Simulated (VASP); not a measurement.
Be2SeO4: single point with PBE

The system is Be2SeO4.

```xyz
7
Lattice="4.2059 0.0000 0.0000 0.0000 4.2059 0.0000 0.0000 0.0000 4.8893" Properties=species:S:1:pos:R:3 pbc="T T T"
Be    0.0000    0.0000    1.0131
Be    0.0000    0.0000    3.8761
Se    2.1029    2.1029    2.4446
O     0.0000    2.1029    2.4448
O     2.1029    0.0000    2.4445
O     0.0000    0.0000    2.4446
O     2.1029    2.1029    0.0000
```

The cell was generated, and may not be a known phase.

```yaml
Program: VASP 6.6.1
Task: single point
Functional: PBE
Potentials_or_basis: VASP PAW PBE potentials, release 64 (Be, Se, O)
Cutoff: 600 eV
k_mesh: 3 × 3 × 2
Occupations: gaussian, width 0.15 eV
Spin: no spin polarisation
```

```
Pressure               : -0.6 GPa
Largest force          : 0.064 eV/Å
Band gap on the k mesh : zero (bands 17 and 18 overlap by 1.50 eV)
```

Forces in eV/Å, atoms in the order of the input:
```
Be   0.000  0.000  0.064
Be   0.000  0.000 -0.064
Se   0.000  0.000  0.000
O    0.000  0.000  0.000
O    0.000  0.000  0.000
O    0.000  0.000  0.000
O    0.000  0.000  0.000
```

Stress tensor (GPa, compression positive):
```
-0.50  0.00  0.00
 0.00 -0.50  0.00
 0.00  0.00 -0.84
```

Levels at points of the mesh, in eV from the Fermi level:
| k point | band 13 | band 14 | band 15 | band 16 | band 17 | band 18 | band 19 | band 20 |
| --- | --- | --- | --- | --- | --- | --- | --- | --- |
| (0.00, 0.00, 0.00) | -1.63 | -1.33 | -0.88 | -0.88 | 1.04 | 1.04 | 3.52 | 5.59 |
| (0.00, 0.00, 0.50) | -1.09 | -1.09 | -1.04 | -0.88 | 1.05 | 1.05 | 1.07 | 4.45 |

It took 18 s on 1 thread of Intel Xeon 8481C, with other jobs on the host, peak memory 0.22 GiB.

Caveat: the k points lie up to 0.64 Å⁻¹ apart, too coarse for converged energies and pressures of a metal.
